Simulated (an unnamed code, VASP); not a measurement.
# MgO in VASP and in the unnamed code

The input INCAR:

```
PREC = Accurate
ENCUT = 840
EDIFF = 1E-6
ISMEAR = 0
SIGMA = 0.05
LREAL = False
LASPH = True
NELM = 120
ALGO = Normal
ISIF = 2
LWAVE = False
LCHARG = True
GGA = CA
LELF = True
LVHAR = True
NBANDS = 42
GGA_COMPAT = False
```

KPOINTS

```
regular mesh
0
Gamma
  6 6 6
```

Contents of POSCAR:

```
MgO
1.0
    4.1607146133      0.0000000000      0.0000000000
    0.0000000000     -4.1607146133      0.0000000000
    0.0000000000      0.0000000000     -4.1607146133
Mg O
4 4
Direct
   -0.0883731667      1.0883731667      1.0000000000
    0.5000000000      0.5000000000      1.0000000000
    0.5000000000      1.0000000000      0.5000000000
    0.0000000000      0.5000000000      0.5000000000
    0.5000000000      0.0000000000      0.0000000000
    0.0000000000      0.5000000000      0.0000000000
    0.0000000000      0.0000000000      0.5000000000
    0.5000000000      0.5000000000      0.5000000000
```

Input for the unnamed code:

```yaml
crystal:
  lattice:
    - [4.1607146133, 0.0, 0.0]
    - [0.0, -4.1607146133, 0.0]
    - [0.0, 0.0, -4.1607146133]
  atoms:
    - { symbol: Mg, position: [-0.0883731667, 1.0883731667, 1.0] }
    - { symbol: Mg, position: [0.5, 0.5, 1.0] }
    - { symbol: Mg, position: [0.5, 1.0, 0.5] }
    - { symbol: Mg, position: [0.0, 0.5, 0.5] }
    - { symbol: O, position: [0.5, 0.0, 0.0] }
    - { symbol: O, position: [0.0, 0.5, 0.0] }
    - { symbol: O, position: [0.0, 0.0, 0.5] }
    - { symbol: O, position: [0.5, 0.5, 0.5] }
basis:
  ecutwfc: 420
kpoints:
  mp_grid: { grid: [6, 6, 6] }
hamiltonian:
  xc: lda
  pseudopotentials: { kind: paw, paw: { folder: soft_1 } }
scf:
  occupations: { method: gaussian, width: 0.05 }
output:
  forces: true
  stress: true
  eigenvalues: true
```

Alike in both runs: task single point; functional LDA; k mesh 6 × 6 × 6; occupations gaussian, width 0.05 eV; no spin polarisation.

|  | VASP | unnamed code |
| --- | --- | --- |
| version | VASP 6.6.1 | unnamed code |
| potentials or method | VASP PAW LDA potentials, release 64 (Mg_sv, O) | scalar-relativistic, plane waves, PAW |
| plane-wave cutoff (eV) | 840 | 420 |
| valence electrons in the cell | 64 | 64 |

|  | VASP | unnamed code | unnamed code less VASP |
| --- | --- | --- | --- |
| gap on the k mesh at the Fermi level (eV) | 4.97 | 4.96 | -0.008 |
| least direct gap on the mesh (eV) | 4.97 | 4.96 | -0.008 |
| pressure (GPa) | 9.5 | 8.9 | -0.67 |
| traceless stress, the component that is largest in VASP (GPa) | -8.55 | -8.30 | +0.246 |
| rms of the force components (eV/Å) | 1.714 | 1.669 | -0.0454 |

The unnamed code warns that its potentials were made for another functional, while VASP's fit it. LDA's correlation is that of Perdew and Zunger in VASP and of Perdew and Wang (1992) in the unnamed code. Atom by atom the forces differ by 0.049 eV/Å (rms over components).

How long it took:

|  | VASP | unnamed code |
| --- | --- | --- |
| wall time | not given | 13 s |
| run on | 1 core | 2 threads |
| processor | AMD EPYC 7R43 (Zen 3) | Arm Neoverse N1 |
| launch command | `mpirun -np 1 vasp_std > vasp.out` | `dft run input.yaml --threads 2 --pin off --max-ram 4096MiB --backend cpu --events-out ev --progress --plain --runs-dir out` |

Each time is that of a single run on a shared host, so it is rough. A run may also have computed things that aren't shown. The unnamed code was a development build.
